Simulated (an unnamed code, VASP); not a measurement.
# ZnIF in VASP and in the unnamed code

```
Zn F I
1.0
     3.71641    0.00000    0.00000
    -1.85821    3.21851    0.00000
     0.00000    0.00000   28.86186
Zn F I
1 1 1
Direct
  0.00000 0.00000 0.32195
  0.33333 0.66667 0.34970
  0.66667 0.33333 0.26384
```

Alike in both runs: task single point; functional r2SCAN; k mesh 12 × 12 × 1; no spin polarisation.

|  | VASP | unnamed code |
| --- | --- | --- |
| version | VASP 6.6.1 | unnamed code |
| potentials or method | VASP PAW PBE potentials, release 64 (Zn, F, I) | plane waves, PAW |
| plane-wave cutoff (eV) | 520 | 500 |
| occupations | gaussian, width 0.01 eV | fixed |
| valence electrons in the cell | 26 | 36 |

```csv
,VASP,unnamed code,unnamed code less VASP
gap on the k mesh at the Fermi level (eV),1.78,1.81,+0.027
rms of the force components (eV/Å),0.012,0.000,-0.0119
```

VASP's potentials were made for PBE, not for r2SCAN. Atom by atom the forces differ by 0.012 eV/Å (rms over components). VASP's potentials hold 26 valence electrons a cell and the unnamed code's 36, so a difference there can come from the potentials and not from the codes.

Spin-orbit coupling is off throughout.

Time and hardware:

- unnamed code: 21 s of wall time on 2 threads of an Arm Neoverse V2, started by `dft run input.yaml --threads 2 --pin off --max-ram 2764MiB --backend cpu --events-out ev --progress --plain --runs-dir out`.

Each run was timed once on a shared host, so it is rough. A time includes anything else that the run computed. The unnamed code was a development build.
